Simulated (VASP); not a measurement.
# W (Im-3m) in VASP: single point with PBEsol+D4

Aim: the single point of W with PBEsol+D4.

Everything below comes from runs of VASP 6.6.1. Logs are shortened: lines on timing, memory, paths and dates and some standing lists are left out, and cuts for length are marked.

## 1. The cell of the first run

It takes space group Im-3m (No. 229, cubic). The conventional cell has a = 3.142 Å, b = 3.142 Å, c = 3.142 Å, α = 90.00°, β = 90.00°, γ = 90.00°. Within 3.6 Å of W (site symmetry m-3m) lie 14 W at 2.72 to 3.14 Å.

## 2. Single point, PBEsol+D4

Contents of INCAR:

```
PREC = Accurate ; ENCUT = 500
EDIFF = 1E-6 ; ISMEAR = 0
SIGMA = 0.1 ; LREAL = False
LASPH = True ; NELM = 120
ALGO = Normal ; ISIF = 2
LWAVE = False ; LCHARG = False
GGA = PS ; IVDW = 13
NBANDS = 13 ; GGA_COMPAT = False
```

Contents of KPOINTS:

```
regular mesh
0
Gamma
  18 18 18
```

Contents of POSCAR:

```
W
1.0
   -1.5709879449      1.5709879449      1.5709879449
    1.5709879449     -1.5709879449      1.5709879449
    1.5709879449      1.5709879449     -1.5709879449
W
1
Direct
    0.0000000000      0.0000000000      0.0000000000
```

Potentials or basis: VASP PAW PBE potentials, release 64 (W_sv).

Started as:

```
cat potpaw_PBE.64/W_sv/POTCAR > POTCAR
mpirun -np 1 vasp_std > vasp.out
```

OUTCAR:

```text
PREC = Accurate
   ENCUT = 500
   EDIFF = 1E-6
   ISMEAR = 0
   LREAL = False
   LASPH = True
   NELM = 120
   ISIF = 2
   GGA = PS
   IVDW = 13

 ion  position               nearest neighbor table
   1  0.000  0.000  0.000-

  LATTYP: Found a body centered cubic cell.
 ALAT       =     3.1419758898

  Lattice vectors:

 A1 = (  -1.5709879449,   1.5709879449,   1.5709879449)
 A2 = (   1.5709879449,  -1.5709879449,   1.5709879449)
 A3 = (   1.5709879449,   1.5709879449,  -1.5709879449)

Analysis of symmetry for initial positions (statically):
=====================================================================
 Subroutine PRICEL returns:
 Original cell was already a primitive cell.

 Routine SETGRP: Setting up the symmetry group for a
 body centered cubic supercell.

 Subroutine GETGRP returns: Found 48 space group operations
 (whereof 48 operations were pure point group operations)
 out of a pool of 48 trial point group operations.

The static configuration has the point symmetry O_h .

Analysis of symmetry for dynamics (positions and initial velocities):
=====================================================================
 Subroutine PRICEL returns:
 Original cell was already a primitive cell.

 Routine SETGRP: Setting up the symmetry group for a
 body centered cubic supercell.

 Subroutine GETGRP returns: Found 48 space group operations
 (whereof 48 operations were pure point group operations)
 out of a pool of 48 trial point group operations.

The dynamic configuration has the point symmetry O_h .

 Subroutine INISYM returns: Found 48 space group operations
 (whereof 48 operations are pure point group operations),
 and found     1 'primitive' translations

----------------------------------------------------------------------------------------

                                     Primitive cell

  volume of cell :      15.5088

  direct lattice vectors                    reciprocal lattice vectors
    -1.570987945  1.570987945  1.570987945     0.000000000  0.318271061  0.318271061
     1.570987945 -1.570987945  1.570987945     0.318271061  0.000000000  0.318271061
     1.570987945  1.570987945 -1.570987945     0.318271061  0.318271061  0.000000000

  length of vectors
     2.721030939  2.721030939  2.721030939     0.450103251  0.450103251  0.450103251

  position of ions in fractional coordinates (direct lattice)
     0.000000000  0.000000000  0.000000000

  ion indices of the primitive-cell ions
   primitive index   ion index
                 1           1

----------------------------------------------------------------------------------------

 KPOINTS: regular mesh

Automatic generation of k-mesh.
 Grid dimensions read from file:
 generate k-points for:   18   18   18

 Generating k-lattice:

  Cartesian coordinates                     Fractional coordinates (reciprocal lattice)
     0.000000000  0.017681726  0.017681726     0.055555556  0.000000000  0.000000000
     0.017681726  0.000000000  0.017681726     0.000000000  0.055555556  0.000000000
     0.017681726  0.017681726  0.000000000     0.000000000  0.000000000  0.055555556

  Length of vectors
     0.025005736  0.025005736  0.025005736

  Shift w.r.t. Gamma in fractional coordinates (k-lattice)
     0.000000000  0.000000000  0.000000000

 Subroutine IBZKPT returns following result:
 ===========================================

 Found    195 irreducible k-points:

 Following reciprocal coordinates:
            Coordinates               Weight
  0.000000  0.000000  0.000000      1.000000
  0.055556  0.000000  0.000000     12.000000
  0.111111  0.000000  0.000000     12.000000
  0.166667  0.000000  0.000000     12.000000
  0.222222  0.000000  0.000000     12.000000
  0.277778  0.000000  0.000000     12.000000
[... 16 lines left out ...]
  0.333333  0.111111  0.000000     48.000000
  0.388889  0.111111  0.000000     48.000000
 [... further k-points ...]
   k-points           NKPTS =    195   k-points in BZ     NKDIM =    195   number of bands    NBANDS=     13
   number of dos      NEDOS =    301   number of ions     NIONS =      1
   total plane-waves  NPLWV =   8000
   dimension x,y,z NGX =    20 NGY =   20 NGZ =   20
   dimension x,y,z NGXF=    40 NGYF=   40 NGZF=   40
   ions per type =               1
   NGX,Y,Z   is equivalent  to a cutoff of  12.22, 12.22, 12.22 a.u.
   NGXF,Y,Z  is equivalent  to a cutoff of  24.44, 24.44, 24.44 a.u.
 SYSTEM =  unknown system
   PREC   = accura    normal or accurate (medium, high low for compatibility)
   ISTART =      0    job   : 0-new  1-cont  2-samecut
   ICHARG =      2    charge: 1-file 2-atom 10-const
   ISPIN  =      1    spin polarized calculation?
   LNONCOLLINEAR =      F non collinear calculations
   LSORBIT =      F    spin-orbit coupling
   LASPH  =      T    aspherical Exc in radial PAW
   ENCUT  =  500.0 eV  36.75 Ry    6.06 a.u.   4.96  4.96  4.96*2*pi/ulx,y,z
   NELM   =    120;   NELMIN=  2; NELMDL= -5     # of ELM steps
   EDIFF  = 0.1E-05   stopping-criterion for ELM
   LREAL  =      F    real-space projection
   EDIFFG = 0.1E-04   stopping-criterion for IOM
   NSW    =      0    number of steps for IOM
   IBRION =     -1    ionic relax: 0-MD 1-quasi-New 2-CG
   NFREE  =      0    steps in history (QN), initial steepest desc. (CG)
   ISIF   =      2    stress and relaxation
   ISYM   =      2    0-nonsym 1-usesym 2-fastsym
   POTIM  = 0.5000    time-step for ionic-motion
   TEBEG  =    0.0;   TEEND  =   0.0 temperature during run
   PSTRESS=    0.0 pullay stress
   NELECT =      14.0000    total number of electrons
   NUPDOWN=      -1.0000    fix difference up-down
   EMIN   =  10.00;   EMAX   =-10.00  energy-range for DOS
   EFERMI =   0.00;   METHOD = LEGACY
   ISMEAR =     0;   SIGMA  =   0.10  broadening in eV -4-tet -1-fermi 0-gaus
   EFERMI_NEDOS =   21; number of points for ismear=-14 and -15
   IALGO  =     38    algorithm
   IMIX   =      4    mixing-type and parameters
     AMIX     =   0.40;   BMIX     =  1.00
     AMIX_MAG =   1.60;   BMIX_MAG =  1.00
  volume/ion in A,a.u.               =      15.51       104.66
  Fermi-wavevector in a.u.,A,eV,Ry     =   1.582188  2.989901 34.059706  2.503318
  Thomas-Fermi vector in A             =   2.682149
   LORBIT       =      0    0 simple, 1 ext, 2 COOP (PROOUT), +10 PAW based schemes
   GGA     = PS    functional components
   LHFCALC =     F    Hartree Fock is set to
   AEXX    =    0.0000 exact exchange contribution
   IVDW    =    13    specifies the selected vdW correction
   LEPSILON=     F    determine dielectric tensor
   LRPA    =     F    only Hartree local field effects (RPA)
 non-spin polarized calculation
 Gauss-broadening in eV      SIGMA  =   0.10
  energy-cutoff  :      500.00
  volume of cell :       15.51
 maximum number of plane-waves:       410
   NGX =  9   NGY =  9   NGZ =  9

 number of electron      14.0000005 magnetization

 Free energy of the ion-electron system (eV)
  ---------------------------------------------------
  ext. energy  EPLUGINS =         0.00000000
  ---------------------------------------------------
  free energy    TOTEN  =       -13.79835375 eV

  energy without entropy =      -13.79494222  energy(sigma->0) =      -13.79664798

 E-fermi :  11.5835     XC(G=0): -13.8853

 val. band max:       11.5749427102   @ k =  -0.1667   0.1667   0.0556
 cond. band min:      11.5855082350   @ k =  -0.2778   0.3333   0.2222
 fundamental gap:      0.0105655249
 Fermi energy:        11.5835291462

 k-point     1 :       0.0000    0.0000    0.0000
  band No.  band energies     occupation
      1     -62.5235      2.00000
      2     -26.0476      2.00000
      3     -26.0476      2.00000
      4     -26.0476      2.00000
      5       1.8193      2.00000
      6      10.3215      2.00000
      7      10.3215      2.00000
      8      10.3215      2.00000
      9      13.8817      0.00000
     10      13.8817      0.00000
     11      26.1840      0.00000
     12      26.1840      0.00000
     13      26.1840      0.00000

 k-point     2 :       0.0556    0.0000    0.0000
  band No.  band energies     occupation
      1     -62.5190      2.00000
      2     -26.0933      2.00000
      3     -26.0617      2.00000
      4     -26.0479      2.00000
      5       1.9737      2.00000
      6      10.2265      2.00000
      7      10.3005      2.00000
      8      10.4705      2.00000
      9      13.7268      0.00000
     10      13.8822      0.00000
     11      26.3184      0.00000
     12      26.4458      0.00000
     13      26.5730      0.00000

 k-point     3 :       0.1111    0.0000    0.0000
  band No.  band energies     occupation
      1     -62.5063      2.00000
      2     -26.2233      2.00000
      3     -26.1022      2.00000
      4     -26.0486      2.00000
      5       2.4190      2.00000
      6       9.9645      2.00000
      7      10.2090      2.00000
      8      10.9127      2.00000
      9      13.3977      0.00000
     10      13.8915      0.00000
     11      26.6585      0.00000
     12      27.2066      0.00000
     13      27.5697      0.00000
[... 305 lines left out ...]
 k-point    23 :       0.3333    0.1111    0.0000
  band No.  band energies     occupation
      1     -62.3871      2.00000
      2     -27.2575      2.00000
      3     -26.4893      2.00000
      4     -26.1162      2.00000
      5       5.6353      2.00000
      6       8.2181      2.00000
      7      10.2848      2.00000
      8      13.5789      0.00000
      9      14.7991      0.00000
     10      17.1533      0.00000
     11      23.8733      0.00000
     12      25.1523      0.00000
     13      29.7868      0.00000

 k-point    24 :       0.3889    0.1111    0.0000
  band No.  band energies     occupation
      1     -62.3749      2.00000
      2     -27.3524      2.00000
      3     -26.5362      2.00000
      4     -26.1179      2.00000
      5       5.6161      2.00000
      6       8.0730      2.00000
      7      11.0434      2.00000
      8      13.6657      0.00000
      9      15.0432      0.00000
     10      18.2364      0.00000
     11      22.8181      0.00000
     12      24.2935      0.00000
     13      28.7491      0.00000

 [... further k-points ...]

------------------------ aborting loop because EDIFF is reached ----------------------------------------

  DFT-D4 for vdW energy calculation

  Edisp (eV):   -0.42906

  FORCE on cell =-STRESS in cart. coord.  units (eV):
  Direction    XX          YY          ZZ          XY          YZ          ZX
  --------------------------------------------------------------------------------------
  -------------------------------------------------------------------------------------
  Total       0.06044     0.06044     0.06044     0.00000    -0.00000     0.00000
  in kB       6.24366     6.24366     6.24366     0.00000    -0.00000     0.00000
  external pressure =        6.24 kB  Pullay stress =        0.00 kB

 VOLUME and BASIS-vectors are now :
 -----------------------------------------------------------------------------
  energy-cutoff  :      500.00
  volume of cell :       15.51
      direct lattice vectors                 reciprocal lattice vectors
    -1.570987945  1.570987945  1.570987945     0.000000000  0.318271061  0.318271061
     1.570987945 -1.570987945  1.570987945     0.318271061  0.000000000  0.318271061
     1.570987945  1.570987945 -1.570987945     0.318271061  0.318271061  0.000000000

 POSITION                                       TOTAL-FORCE (eV/Angst)
 -----------------------------------------------------------------------------------
      0.00000      0.00000      0.00000         0.000000      0.000000      0.000000
 -----------------------------------------------------------------------------------
    total drift:                                0.000000     -0.000000     -0.000000

  FREE ENERGIE OF THE ION-ELECTRON SYSTEM (eV)
  ---------------------------------------------------
  free  energy   TOTEN  =       -14.2274168181 eV

  energy  without entropy=      -14.2240052913  energy(sigma->0) =      -14.22571105
```

Wall time 48 s (1 thread of Intel Xeon 8481C, shared host); peak memory 0.15 GiB.

What came out:

```
Free energy                : -14.2274 eV
Pressure                   : 0.6 GPa
Band gap on the k mesh     : zero (bands 7 and 8 overlap by 6.61 eV)
Dispersion energy per atom : -0.429 eV
```

Caveat: the PAW data sets were made with another functional, which shifts forces and pressure a little; spin-orbit coupling is left out, which moves the levels of the heavy elements.
